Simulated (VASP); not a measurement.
Input of a VASP 6.6.1 run:

The input INCAR:

```
PREC = Accurate
ENCUT = 410
EDIFF = 1E-8
ISMEAR = -1
SIGMA = 0.05
LREAL = False
LASPH = True
NELM = 120
ALGO = Normal
ISIF = 2
LWAVE = False
LCHARG = False
GGA = CA
LEFG = True
NBANDS = 21
GGA_COMPAT = False
```

File KPOINTS:

```
Automatic mesh
0
Gamma
  10 10 10
```

File POSCAR:

```
Ge
1.0
    0.0000000000      2.9136331000      2.8287700000
    2.9136331000      0.0000000000      2.8287700000
    2.9136331000      2.9136331000      0.0000000000
Ge
2
Direct
    0.5000000000      0.5000000000      0.5000000000
    0.7500000000      0.7500000000      0.7500000000
```

Potentials or basis: VASP PAW LDA potentials, release 64 (Ge_d).

Run with:

```sh
$ cat potpaw_LDA.64/Ge_d/POTCAR > POTCAR
$ mpirun -np 1 vasp_std > vasp.out
```

Q: Predict the band gap on the k mesh.

A: Zero (bands 14 and 15 overlap by 0.05 eV).

Q: Estimate the pressure.

A: -4.9 GPa.

Electric field gradients, principal values (V/Å²):
```
atom   least  middle  greatest (by size)
1 Ge  -1.167  -1.173               2.340
2 Ge  -1.167  -1.173               2.340
```

Caveat: the cell differs from its parent crystal (equal xx and yy strain of +3 %); the cell stands under tension; semilocal functionals underestimate gaps, and a narrow one can read as zero; without QUAD_EFG the Cq values of the log hold for a quadrupole moment of 1 mb, not for the nuclei.

Timing: the VASP run behind this (2 atoms in its input) needed 61 s of wall time on one MPI rank of Intel Xeon (Emerald Rapids). The host was shared, so the time is rough.
